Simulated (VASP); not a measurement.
A run of VASP 6.6.1 is set up as follows.

File INCAR:

```
SYSTEM = BaTiO3
PREC     = Accurate       ! precision mode
ENCUT    = 520            ! plane-wave cutoff, eV
EDIFF    = 1E-6           ! SCF threshold, eV
ISMEAR   = -1             ! smearing method
SIGMA    = 0.05           ! smearing width, eV
LREAL    = .False.        ! projectors in reciprocal space
LASPH    = .True.         ! aspherical terms in the spheres
NELM     = 60             ! most SCF steps
ALGO     = Normal         ! electronic algorithm
ISIF     = 2              ! what is computed and relaxed
LWAVE    = .False.        ! write WAVECAR
LCHARG   = .False.        ! write CHGCAR
GGA      = PS             ! functional
IVDW     = 12             ! dispersion correction
NBANDS   = 28             ! bands
```

Contents of KPOINTS:

```
Automatic mesh
0
Gamma
  7 7 7
  0 0 0
```

POSCAR

```
BaTiO3
1.0
    2.7932966492      1.6126856382      2.2842383556
   -2.7934402694      1.6127584634      2.2843622781
   -0.0000087416     -3.2260046959      2.2846951862
Ba Ti O
1 1 3
Direct
   -0.0001215068      0.9999075158     -0.0000353094
    0.5082688226      0.5083444956      0.5085026789
    0.4913977525      0.4913765891      0.9876137529
    0.4913806935      0.9877193250      0.4913129810
    0.9877742382      0.4913520645      0.4913058867
```

Potentials or basis: VASP PAW PBE potentials, release 64 (Ba_sv, Ti_sv, O).

Command:

```console
$ cat potpaw_PBE.64/Ba_sv/POTCAR potpaw_PBE.64/Ti_sv/POTCAR potpaw_PBE.64/O/POTCAR > POTCAR
$ mpirun -np 1 vasp_std > vasp.out
```

(1) Predict the band gap on the k mesh.

(2) Predict the dispersion energy per atom.

Answers

(1) 2.13 eV (least direct gap 2.30 eV).

(2) -0.275 eV.

Caveat: spin-orbit coupling is left out, which moves the levels of the heavy elements.

Run time: the PBEsol+D3(BJ) single point behind this (5 atoms in its input) needed 2.9 min on one MPI rank of Intel Xeon Platinum 8559C (Emerald Rapids). The host was shared with other jobs.
